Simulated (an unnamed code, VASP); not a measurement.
# One calculation of Li7B, two programs

```xyz
8
Lattice="0.0000 4.1008 4.1008 4.1008 0.0000 4.1008 4.1008 4.1008 0.0000" Properties=species:S:1:pos:R:3 pbc="T T T"
Li    2.9783    4.1008    4.1008
Li    5.2234    4.1008    4.1008
Li    4.1008    2.9783    4.1008
Li    4.1008    5.2234    4.1008
Li    4.1008    4.1008    2.9783
Li    4.1008    4.1008    5.2234
Li    0.0000    0.0000    0.0000
B     4.1008    4.1008    4.1008
```

Alike in both runs: task relaxation of cell and atoms; functional PBE; k mesh 4 × 4 × 4; occupations gaussian, width 0.1 eV; no spin polarisation.

|  | VASP | unnamed code |
| --- | --- | --- |
| version | VASP 6.6.1 | unnamed code |
| potentials or method | VASP PAW PBE potentials, release 64 (Li_sv, B_h) | scalar-relativistic, plane waves, PAW |
| plane-wave cutoff (eV) | 1230 | 420 |
| valence electrons in the cell | 24 | 24 |

```tsv
	VASP	unnamed code	unnamed code less VASP
gap on the k mesh at the Fermi level, each at its own relaxed structure (eV)	none	none	-
relaxed volume (Å³/atom)	30.85	29.78	-1.062
relaxed length of the cell vector where the two differ most in proportion (Å)	7.041	6.959	-0.0817
```

A gap of «none» marks a metal or a gap that the smearing closes.

Noted on VASP's run: the volume moved by over 15 %.

Time and hardware:

- unnamed code: 18 s of wall time on 1 thread of an Arm Neoverse V2, started by `dft run input.yaml --threads 1 --pin off --max-ram 2048MiB --backend cpu --events-out ev --progress --plain --runs-dir out`.

Each time is that of a single run on a host shared with other jobs, which can slow it. The unnamed code's time covers its whole relaxation, of 9 steps. The unnamed code was a development build.
